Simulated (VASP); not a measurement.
# W (Im-3m) in VASP: elastic constants with LDA

Aim: the elastic constants of W with LDA.

All numbers are computed with VASP 6.6.1; they aren't measurements. Logs are shortened: lines on timing, memory, paths and dates and some standing lists are left out, and cuts for length are marked.

## 1. The cell of the first run

Symmetry: Im-3m, No. 229, cubic system. The conventional cell has a = 3.120 Å, b = 3.120 Å, c = 3.120 Å, α = 90.00°, β = 90.00°, γ = 90.00°. Within 3.6 Å of W (site symmetry m-3m) lie 14 W at 2.70 to 3.12 Å.

## 2. Elastic constants, LDA

INCAR reads:

```
SYSTEM = W
ALGO = Normal
EDIFF = 1E-8
ENCUT = 600
IBRION = 6
ISIF = 3
ISMEAR = -1
LASPH = .True.
LCHARG = .False.
LREAL = .False.
LWAVE = .False.
NBANDS = 13
NELM = 60
NFREE = 2
NSW = 1
POTIM = 0.015
PREC = Accurate
SIGMA = 0.15
```

KPOINTS reads:

```
k-points
0
Gamma
  20 20 20
  0 0 0
```

POSCAR reads:

```
W
1.0
   -1.5600961151      1.5600961151      1.5600961151
    1.5600961151     -1.5600961151      1.5600961151
    1.5600961151      1.5600961151     -1.5600961151
W
1
Direct
    0.0000000000      0.0000000000      0.0000000000
```

Potentials or basis: VASP PAW LDA potentials, release 64 (W_sv).

Started as:

```console
$ cat potpaw_LDA.64/W_sv/POTCAR > POTCAR
$ mpirun -np 1 vasp_std > vasp.out
```

OUTCAR:

```text
SYSTEM = W
   EDIFF = 1E-8
   ENCUT = 600
   IBRION = 6
   ISIF = 3
   ISMEAR = -1
   LASPH = .True.
   LREAL = .False.
   NELM = 60
   NFREE = 2
   NSW = 1
   POTIM = 0.015
   PREC = Accurate

 ion  position               nearest neighbor table
   1  0.000  0.000  0.000-

  LATTYP: Found a body centered cubic cell.
 ALAT       =     3.1201922302

  Lattice vectors:

 A1 = (  -1.5600961151,   1.5600961151,   1.5600961151)
 A2 = (   1.5600961151,  -1.5600961151,   1.5600961151)
 A3 = (   1.5600961151,   1.5600961151,  -1.5600961151)

Analysis of symmetry for initial positions (statically):
=====================================================================
 Subroutine PRICEL returns:
 Original cell was already a primitive cell.

 Routine SETGRP: Setting up the symmetry group for a
 body centered cubic supercell.

 Subroutine GETGRP returns: Found 48 space group operations
 (whereof 48 operations were pure point group operations)
 out of a pool of 48 trial point group operations.

The static configuration has the point symmetry O_h .

Analysis of symmetry for dynamics (positions and initial velocities):
=====================================================================
 Subroutine PRICEL returns:
 Original cell was already a primitive cell.

 Routine SETGRP: Setting up the symmetry group for a
 body centered cubic supercell.

 Subroutine GETGRP returns: Found 48 space group operations
 (whereof 48 operations were pure point group operations)
 out of a pool of 48 trial point group operations.

The dynamic configuration has the point symmetry O_h .

 Subroutine INISYM returns: Found 48 space group operations
 (whereof 48 operations are pure point group operations),
 and found     1 'primitive' translations

----------------------------------------------------------------------------------------

                                     Primitive cell

  volume of cell :      15.1885

  direct lattice vectors                    reciprocal lattice vectors
    -1.560096115  1.560096115  1.560096115     0.000000000  0.320493074  0.320493074
     1.560096115 -1.560096115  1.560096115     0.320493074  0.000000000  0.320493074
     1.560096115  1.560096115 -1.560096115     0.320493074  0.320493074  0.000000000

  length of vectors
     2.702165736  2.702165736  2.702165736     0.453245652  0.453245652  0.453245652

  position of ions in fractional coordinates (direct lattice)
     0.000000000  0.000000000  0.000000000

  ion indices of the primitive-cell ions
   primitive index   ion index
                 1           1

----------------------------------------------------------------------------------------

 KPOINTS: k-points

Automatic generation of k-mesh.
 Grid dimensions read from file:
 generate k-points for:   20   20   20

 Generating k-lattice:

  Cartesian coordinates                     Fractional coordinates (reciprocal lattice)
     0.000000000  0.016024654  0.016024654     0.050000000  0.000000000  0.000000000
     0.016024654  0.000000000  0.016024654     0.000000000  0.050000000  0.000000000
     0.016024654  0.016024654  0.000000000     0.000000000  0.000000000  0.050000000

  Length of vectors
     0.022662283  0.022662283  0.022662283

  Shift w.r.t. Gamma in fractional coordinates (k-lattice)
     0.000000000  0.000000000  0.000000000

 Subroutine IBZKPT returns following result:
 ===========================================

 Found    256 irreducible k-points:

 Following reciprocal coordinates:
            Coordinates               Weight
  0.000000  0.000000  0.000000      1.000000
  0.050000  0.000000  0.000000     12.000000
  0.100000  0.000000  0.000000     12.000000
  0.150000  0.000000  0.000000     12.000000
  0.200000  0.000000  0.000000     12.000000
  0.250000  0.000000  0.000000     12.000000
[... 16 lines left out ...]
  0.200000  0.100000  0.000000     48.000000
[... 21 lines left out ...]
   LREAL  =      F    real-space projection
   EDIFFG = 0.1E-06   stopping-criterion for IOM
   NSW    =     49    number of steps for IOM
   IBRION =      6    ionic relax: 0-MD 1-quasi-New 2-CG
   NFREE  =      2    steps in history (QN), initial steepest desc. (CG)
   ISIF   =      3    stress and relaxation
   ISYM   =      2    0-nonsym 1-usesym 2-fastsym
   POTIM  = 0.0150    time-step for ionic-motion
   TEBEG  =    0.0;   TEEND  =   0.0 temperature during run
   PSTRESS=    0.0 pullay stress
   NELECT =      14.0000    total number of electrons
   NUPDOWN=      -1.0000    fix difference up-down
   EMIN   =  10.00;   EMAX   =-10.00  energy-range for DOS
   EFERMI =   0.00;   METHOD = LEGACY
   ISMEAR =    -1;   SIGMA  =   0.15  broadening in eV -4-tet -1-fermi 0-gaus
   EFERMI_NEDOS =   21; number of points for ismear=-14 and -15
   IALGO  =     38    algorithm
   IMIX   =      4    mixing-type and parameters
     AMIX     =   0.40;   BMIX     =  1.00
     AMIX_MAG =   1.60;   BMIX_MAG =  1.00
  volume/ion in A,a.u.               =      15.19       102.50
  Fermi-wavevector in a.u.,A,eV,Ry     =   1.593234  3.010775 34.536943  2.538394
  Thomas-Fermi vector in A             =   2.691495
   LORBIT       =      0    0 simple, 1 ext, 2 COOP (PROOUT), +10 PAW based schemes
   GGA     = CA    functional components
   LHFCALC =     F    Hartree Fock is set to
   AEXX    =    0.0000 exact exchange contribution
   IVDW    =     0    specifies the selected vdW correction
   LEPSILON=     F    determine dielectric tensor
   LRPA    =     F    only Hartree local field effects (RPA)
 finite differences with symmetry
 non-spin polarized calculation
  energy-cutoff  :      600.00
  volume of cell :       15.19
 maximum number of plane-waves:       532
 NGX is ok and might be reduce to    24
   NGX = 11   NGY = 11   NGZ = 11

--------------------------------------- Ionic step        1  -------------------------------------------

 number of electron      13.9999998 magnetization

 Free energy of the ion-electron system (eV)
  ---------------------------------------------------
  ext. energy  EPLUGINS =         0.00000000
  ---------------------------------------------------
  free energy    TOTEN  =       -14.11744206 eV

  energy without entropy =      -14.08308034  energy(sigma->0) =      -14.10026120

------------------------ aborting loop because EDIFF is reached ----------------------------------------

  FORCE on cell =-STRESS in cart. coord.  units (eV):
  Direction    XX          YY          ZZ          XY          YZ          ZX
  --------------------------------------------------------------------------------------
  -------------------------------------------------------------------------------------
  Total        0.6783583      0.6783583      0.6783583      0.0000000      0.0000000     -0.0000000
  in kB       71.5575864     71.5575864     71.5575864      0.0000000      0.0000000     -0.0000000
  external PRESSURE =      71.5575864 kB  Pullay stress =       0.0000000 kB
[... 86 lines left out ...]
  FREE ENERGIE OF THE ION-ELECTRON SYSTEM (eV)
  ---------------------------------------------------
  free  energy   TOTEN  =       -14.1005763395 eV

  energy  without entropy=      -14.0662188481  energy(sigma->0) =      -14.08339759

[... ionic steps 4 to 12 ...]

--------------------------------------- Ionic step       13  -------------------------------------------

 number of electron      13.9999999 magnetization

------------------------ aborting loop because EDIFF is reached ----------------------------------------
[... 65 lines left out ...]
--------------------------------------- Ionic step       15  -------------------------------------------

 number of electron      13.9999999 magnetization

 Free energy of the ion-electron system (eV)
  ---------------------------------------------------
  ext. energy  EPLUGINS =         0.00000000
  ---------------------------------------------------
  free energy    TOTEN  =       -14.11744237 eV

  energy without entropy =      -14.08308065  energy(sigma->0) =      -14.10026151

 E-fermi :  11.9708     XC(G=0): -14.0706

 val. band max:       11.9605989284   @ k =  -0.2500   0.3500   0.1500
 cond. band min:      11.9827664789   @ k =   0.5000   0.5000   0.2000
 fundamental gap:      0.0221675505
 Fermi energy:        11.9707895597

 k-point     1 :       0.0000    0.0000    0.0000
  band No.  band energies     occupation
      1     -61.7421      2.00000
      2     -25.4797      2.00000
      3     -25.4797      2.00000
      4     -25.4797      2.00000
      5       2.1776      2.00000
      6      10.6176      1.99976
      7      10.6176      1.99976
      8      10.6176      1.99976
      9      14.2440      0.00000
     10      14.2440      0.00000
     11      26.6208      0.00000
     12      26.6208      0.00000
     13      26.6208      0.00000
[... 354 lines left out ...]
  band No.  band energies     occupation
      1     -61.6262      2.00000
      2     -26.5100      2.00000
      3     -25.8197      2.00000
      4     -25.5396      2.00000
      5       5.5531      2.00000
      6       8.9033      2.00000
      7       9.7684      2.00000
      8      13.4817      0.00008
      9      14.9112      0.00000
     10      15.3121      0.00000
     11      26.3159      0.00000
     12      28.0598      0.00000
     13      32.1036      0.00000

 [... further k-points ...]
[... 5 lines left out ...]
  --------------------------------------------------------------------------------------
  -------------------------------------------------------------------------------------
  Total        0.6786553      0.6786553      0.6786553      0.0000000      0.0000000      0.0000000
  in kB       71.5889185     71.5889185     71.5889185      0.0000000      0.0000000      0.0000000
  external PRESSURE =      71.5889185 kB  Pullay stress =       0.0000000 kB
[... 16 lines left out ...]
  FREE ENERGIE OF THE ION-ELECTRON SYSTEM (eV)
  ---------------------------------------------------
  free  energy   TOTEN  =       -14.1174423733 eV

  energy  without entropy=      -14.0830806489  energy(sigma->0) =      -14.10026151

 INTERNAL STRAIN TENSORS FROM STRAINED CELLS
 ============================================

 INTERNAL STRAIN TENSOR FOR ION    1 for displacements in x,y,z  (eV/Angst):
          X           Y           Z          XY          YZ          ZX
  --------------------------------------------------------------------------------
  x    -0.00000     0.00000     0.00000     0.00000    -0.00000     0.00000
  y    -0.00000     0.00000     0.00000     0.00000     0.00000    -0.00000
  z     0.00000    -0.00000     0.00000     0.00000    -0.00000     0.00000

 INTERNAL STRAIN TENSORS FROM DISPLACED ATOMS
 ============================================

 INTERNAL STRAIN TENSOR FOR ION    1 for displacements in x,y,z  (eV/Angst):
          X           Y           Z          XY          YZ          ZX
  --------------------------------------------------------------------------------
  x     0.00000     0.00000     0.00000     0.00000     0.00000     0.00000
  y     0.00000     0.00000     0.00000     0.00000     0.00000     0.00000
  z     0.00000     0.00000     0.00000     0.00000     0.00000     0.00000

 Eigenvectors and eigenvalues of the dynamical matrix
 ----------------------------------------------------

   1 f  =    0.000000 THz     0.000000 2PiTHz    0.000000 cm-1     0.000000 meV
             X         Y         Z           dx          dy          dz
      0.000000  0.000000  0.000000     0.491094   -0.871107    0.000000

   2 f  =    0.000000 THz     0.000000 2PiTHz    0.000000 cm-1     0.000000 meV
             X         Y         Z           dx          dy          dz
      0.000000  0.000000  0.000000    -0.871107   -0.491094    0.000000

   3 f  =    0.000000 THz     0.000000 2PiTHz    0.000000 cm-1     0.000000 meV
             X         Y         Z           dx          dy          dz
      0.000000  0.000000  0.000000     0.000000    0.000000    1.000000

--------------------------------------------------------------------------------------------------------

 ELASTIC MODULI CONTR FROM IONIC RELAXATION (kBar)
 Direction    XX          YY          ZZ          XY          YZ          ZX
 --------------------------------------------------------------------------------
 XX           0.0000      0.0000      0.0000      0.0000      0.0000      0.0000
 YY           0.0000      0.0000      0.0000      0.0000      0.0000      0.0000
 ZZ           0.0000      0.0000      0.0000      0.0000      0.0000      0.0000
 XY           0.0000      0.0000      0.0000      0.0000      0.0000      0.0000
 YZ           0.0000      0.0000      0.0000      0.0000      0.0000      0.0000
 ZX           0.0000      0.0000      0.0000      0.0000      0.0000      0.0000
 --------------------------------------------------------------------------------

 TOTAL ELASTIC MODULI (kBar)
 Direction    XX          YY          ZZ          XY          YZ          ZX
 --------------------------------------------------------------------------------
 XX        5991.8704   2370.7730   2370.7730      0.0000     -0.0000      0.0000
 YY        2370.7730   5991.8704   2370.7730      0.0000      0.0000     -0.0000
 ZZ        2370.7730   2370.7730   5991.8704     -0.0000      0.0000     -0.0000
 XY           0.0000      0.0000     -0.0000   1633.1874      0.0000      0.0000
 YZ          -0.0000      0.0000      0.0000      0.0000   1633.1874      0.0000
 ZX           0.0000     -0.0000     -0.0000      0.0000      0.0000   1633.1874
 --------------------------------------------------------------------------------
```

Run time: 12 min. Hardware: 1 thread of Intel Xeon 6975P-C (Granite Rapids), shared host; peak memory 0.88 GiB.

Results:

- Elastic constants C11, C12, C44: 606, 244, 163 GPa
- Voigt bulk modulus: 365 GPa

Elastic tensor in Voigt notation (GPa, in the Cartesian axes of the cell as first typed):
```
606 244 244   0   0   0
244 606 244   0   0   0
244 244 606   0   0   0
  0   0   0 163   0   0
  0   0   0   0 163   0
  0   0   0   0   0 163
```

Clamped-ion elastic tensor (GPa):
```
606 244 244   0   0   0
244 606 244   0   0   0
244 244 606   0   0   0
  0   0   0 163   0   0
  0   0   0   0 163   0
  0   0   0   0   0 163
```

On the elastic constants: the cell is under a pressure of 7.2 GPa, the mean of the first three numbers on the first "in kB" line of OUTCAR. By convention, VASP's IBRION = 6 tables give the curvature of the energy in logarithmic strain, while the moduli and stability follow from the slopes of stress against strain. In a stressed cell the two differ by the pressure in the nine constants of the upper-left block (C11, C12, …, C33). So 7.2 GPa was added to those nine, and the others, such as C44, are unchanged. That makes C11 606 GPa in place of 599, and the Voigt bulk modulus 365 GPa in place of 358. The table in the OUTCAR excerpt is as VASP printed it.

Caveat: the cell is under stress, which shifts elastic constants; spin-orbit coupling is left out, which moves the levels of the heavy elements.
